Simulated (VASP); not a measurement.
A run of VASP 6.6.1 is set up as follows.

The input INCAR:

```
PREC = Accurate
ENCUT = 750
EDIFF = 1E-6
ISMEAR = 0
SIGMA = 0.15
LREAL = False
LASPH = True
NELM = 200
ALGO = Normal
ISIF = 2
LWAVE = False
LCHARG = False
ISPIN = 2
MAGMOM = 0 0 0 1 0 0
LORBIT = 11
LMAXMIX = 4
GGA = PE
NBANDS = 30
GGA_COMPAT = False
```

Contents of KPOINTS:

```
Automatic mesh
0
Gamma
  3 3 3
```

File POSCAR:

```
Li3MoN2
1.0
    2.4551655348     -3.5679664599      0.0000000000
    2.4551655348      3.5679664599      0.0000000000
    0.0000000000      0.0000000000      2.9979657930
Li Mo N
3 1 2
Direct
    0.1859207220      0.8140792780      0.0000000000
    0.8140792780      0.1859207220      0.0000000000
    0.0000000000      0.0000000000      0.5000000000
    0.5000000000      0.5000000000      0.0000000000
    0.0000000000      0.5000000000      0.5000000000
    0.5000000000      0.0000000000      0.5000000000
```

Potentials or basis: VASP PAW PBE potentials, release 64 (Li_sv, Mo_sv, N).

Launch:

```console
$ cat potpaw_PBE.64/Li_sv/POTCAR potpaw_PBE.64/Mo_sv/POTCAR potpaw_PBE.64/N/POTCAR > POTCAR
$ mpirun -np 1 vasp_std > vasp.out
```

(1) Estimate the pressure.

(2) What does it give for the largest force?

(3) Estimate the site moments.

## Answers

(1) 0.3 GPa.

(2) 0.041 eV/Å.

(3) Li +0.00, -0.00 (each value once); Mo +1.46; N -0.03 μB.

Caveat: the k points lie up to 0.70 Å⁻¹ apart.

Run time: the PBE single point behind this (6 atoms in its input) took 89 s on one MPI rank of Intel Xeon 8481C. The host was shared with other jobs.
